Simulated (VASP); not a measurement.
TeWS: single point with PBE

The system is TeWS, a slab with vacuum.

```xyz
3
Lattice="3.3448 0.0000 0.0000 -1.6724 2.8967 0.0000 0.0000 0.0000 30.7479" Properties=species:S:1:pos:R:3 pbc="T T T"
W     0.0000    0.0000    9.1774
S     0.0000    1.9311   10.6177
Te    1.6724    0.9656    7.2049
```

```
Program                : VASP 6.6.1
Task                   : single point
Functional             : PBE
Potentials or basis    : VASP PAW PBE potentials, release 64 (W_sv, S, Te)
Cutoff                 : 400 eV
k mesh                 : 9 × 9 × 1
Occupations            : gaussian, width 0.01 eV
Spin                   : no spin polarisation
Dipole correction      : yes
Further INCAR settings : ALGO = Normal; EDIFF = 1e-06; NBANDS = 20; NELMDL = -8
```

The largest force is 0.352 eV/Å. The band gap on the k mesh is 0.28 eV (least direct gap 0.57 eV).

Forces on the atoms (eV/Å):
```
W    0.000  0.000  0.036
S    0.000  0.000  0.316
Te   0.000  0.000 -0.352
```

Levels at points of the mesh, in eV from the valence-band top:
| k point | band 9 | band 10 | band 11 | band 12 | band 13 | band 14 | band 15 | band 16 | band 17 | band 18 |
| --- | --- | --- | --- | --- | --- | --- | --- | --- | --- | --- |
| (0.00, 0.00, 0.00) | -3.89 | -3.66 | -0.72 | -0.72 | -0.52 | 0.84 | 0.84 | 2.98 | 3.86 | 3.86 |

Run time: 110 s on 1 thread of Intel Xeon 8481C, on a shared host, peak memory 0.35 GiB.

Caveat: spin-orbit coupling is left out, which moves the levels of the heavy elements.
